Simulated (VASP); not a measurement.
Input of a VASP 6.6.1 run:

The input INCAR:

```
PREC     = Accurate       # precision mode
ENCUT    = 520            # plane-wave cutoff, eV
EDIFF    = 1E-6           # SCF threshold, eV
ISMEAR   = -1             # smearing method
SIGMA    = 0.05           # smearing width, eV
LREAL    = Auto         
LASPH    = T              # aspherical terms in the spheres
NELM     = 100            # most SCF steps
ALGO     = Normal         # electronic algorithm
ISIF     = 2              # what is computed and relaxed
LWAVE    = F              # write WAVECAR
LCHARG   = T              # write CHGCAR
GGA      = PS             # functional
LELF     = T              # ELF
LVHAR    = T            
NELECT   = 264.0        
ISYM     = 0            
NBANDS   = 168            # bands
```

KPOINTS

```
Automatic mesh
0
Gamma
  1 1 1
  0.25 0.25 0.25
```

POSCAR

```
C64N
1.0
    7.1076060000      0.0000000000      0.0000000000
    0.0000000000      7.1076060000      0.0000000000
    0.0000000000      0.0000000000      7.1076060000
C N
64 1
Direct
    0.9973940000      0.9995990000      0.9994270000
    0.0021980000      0.0040350000      0.4996300000
    0.9997430000      0.5003850000      0.0009540000
    0.9943750000      0.5008830000      0.4998030000
    0.4996130000      0.9981340000      0.9992500000
    0.4980010000      0.9979610000      0.4999810000
    0.4970180000      0.4992920000      0.9999380000
    0.4648620000      0.4684360000      0.4680700000
    0.1234420000      0.1252300000      0.1254530000
    0.1235780000      0.1266970000      0.6231840000
    0.1218570000      0.6244170000      0.1231260000
    0.1229080000      0.6254920000      0.6258590000
    0.6232020000      0.1207500000      0.1206420000
    0.6228580000      0.1268340000      0.6248590000
    0.6230100000      0.6238830000      0.1284590000
    0.6546610000      0.6562990000      0.6581710000
    0.2468340000      0.2490140000      0.9968320000
    0.2436340000      0.2463270000      0.4965530000
    0.2497350000      0.7485890000      0.9997230000
    0.2474540000      0.7469680000      0.4974470000
    0.7471300000      0.2501930000      0.9987130000
    0.7428250000      0.2503250000      0.4954790000
    0.7492350000      0.7511340000      0.0039720000
    0.7664790000      0.7717730000      0.5061560000
    0.3696060000      0.3715330000      0.1223040000
    0.3646660000      0.3681050000      0.6216130000
    0.3751900000      0.8722290000      0.1264920000
    0.3759830000      0.8726200000      0.6252530000
    0.8728450000      0.3748050000      0.1244400000
    0.8685050000      0.3799020000      0.6255450000
    0.8737450000      0.8748860000      0.1282420000
    0.8850560000      0.8872060000      0.6276590000
    0.2479330000      0.9965990000      0.2492990000
    0.2496070000      0.9994000000      0.7482460000
    0.2392190000      0.4975350000      0.2423870000
    0.2485070000      0.4985500000      0.7473560000
    0.7477390000      0.9981930000      0.2508140000
    0.7505270000      0.0032220000      0.7517420000
    0.7454530000      0.4958360000      0.2492230000
    0.7573040000      0.5050130000      0.7673910000
    0.3712060000      0.1214910000      0.3723320000
    0.3746620000      0.1253620000      0.8732930000
    0.3555080000      0.6198200000      0.3654880000
    0.3754630000      0.6262900000      0.8743510000
    0.8720800000      0.1265130000      0.3751000000
    0.8736240000      0.1281160000      0.8749440000
    0.8735500000      0.6289340000      0.3773660000
    0.8804500000      0.6272800000      0.8836410000
    0.9946620000      0.2498940000      0.2490980000
    0.9964280000      0.2525880000      0.7476680000
    0.9983800000      0.7499740000      0.2500480000
    0.0005480000      0.7532530000      0.7532500000
    0.4951420000      0.2375150000      0.2377290000
    0.4976350000      0.2522230000      0.7468640000
    0.4972720000      0.7448960000      0.2543680000
    0.5012080000      0.7567570000      0.7583310000
    0.1189130000      0.3736780000      0.3736200000
    0.1231490000      0.3761930000      0.8730610000
    0.1241180000      0.8745110000      0.3756720000
    0.1260440000      0.8757960000      0.8759910000
    0.6165290000      0.3530140000      0.3563450000
    0.6253710000      0.3778040000      0.8754100000
    0.6274140000      0.8744520000      0.3800300000
    0.6262840000      0.8785810000      0.8792870000
    0.6137110000      0.5624140000      0.5091730000
```

Potentials or basis: VASP PAW PBE potentials, release 64 (C, N).

Launch:

```console
$ cat potpaw_PBE.64/C/POTCAR potpaw_PBE.64/N/POTCAR > POTCAR
$ mpirun -np 1 vasp_std > vasp.out
```

**Question.** Estimate the largest force.

**Answer.** 0.673 eV/Å.

Forces in eV/Å, atoms in the order of the input:
```
C    0.342  0.340  0.344
C    0.185  0.314  0.297
C    0.270  0.210  0.239
C    0.321  0.233  0.267
C    0.106  0.311  0.247
C    0.089  0.332  0.213
C    0.073  0.134  0.307
C    0.139 -0.037  0.035
C   -0.347 -0.351 -0.340
C   -0.225 -0.303 -0.095
C   -0.241 -0.228 -0.274
C   -0.305 -0.142 -0.089
C   -0.319 -0.318 -0.188
C   -0.201 -0.336 -0.089
C   -0.257 -0.223 -0.326
C   -0.004  0.050 -0.159
C    0.013 -0.098  0.209
C    0.005 -0.120  0.399
C    0.007  0.045  0.261
C    0.052 -0.005  0.484
C    0.196 -0.112  0.265
C    0.122 -0.124  0.365
C    0.124 -0.071  0.310
C   -0.017 -0.348  0.576
C    0.176  0.131 -0.354
C    0.009 -0.098 -0.208
C   -0.010  0.085 -0.212
C    0.030  0.001 -0.193
C   -0.049  0.049 -0.233
C    0.012  0.029 -0.053
C    0.000  0.077 -0.251
C    0.150  0.280 -0.006
C    0.056  0.218 -0.057
C    0.040  0.285 -0.017
C   -0.066  0.198  0.020
C    0.131  0.386  0.009
C    0.086  0.315 -0.112
C    0.063  0.309 -0.102
C    0.076  0.193 -0.060
C    0.300  0.413 -0.241
C    0.091 -0.298 -0.060
C    0.002 -0.271 -0.044
C    0.240 -0.424 -0.302
C   -0.012 -0.392 -0.120
C    0.116 -0.299 -0.082
C    0.050 -0.217 -0.062
C    0.074 -0.197 -0.071
C   -0.014 -0.199  0.067
C    0.221 -0.074  0.003
C    0.187 -0.088 -0.004
C    0.235 -0.052  0.046
C    0.348 -0.127 -0.183
C    0.006 -0.279 -0.144
C    0.185 -0.004 -0.030
C    0.058 -0.021 -0.022
C    0.211  0.090 -0.034
C   -0.299  0.074 -0.127
C   -0.253 -0.040  0.008
C   -0.260  0.131 -0.175
C   -0.228  0.098 -0.002
C   -0.541  0.335  0.029
C   -0.482  0.007 -0.049
C   -0.382  0.128 -0.119
C   -0.403  0.086 -0.009
N   -0.287  0.007  0.296
```

Caveat: the cell carries a net charge on a neutralising background, which shifts energy and pressure; the PAW data sets were made with another functional, which shifts forces and pressure a little.

Time and hardware: the PBEsol single point behind this (65 atoms in its input) took 12 min of wall time on one MPI rank of Intel Xeon (Emerald Rapids). The host was shared, so the time is rough.
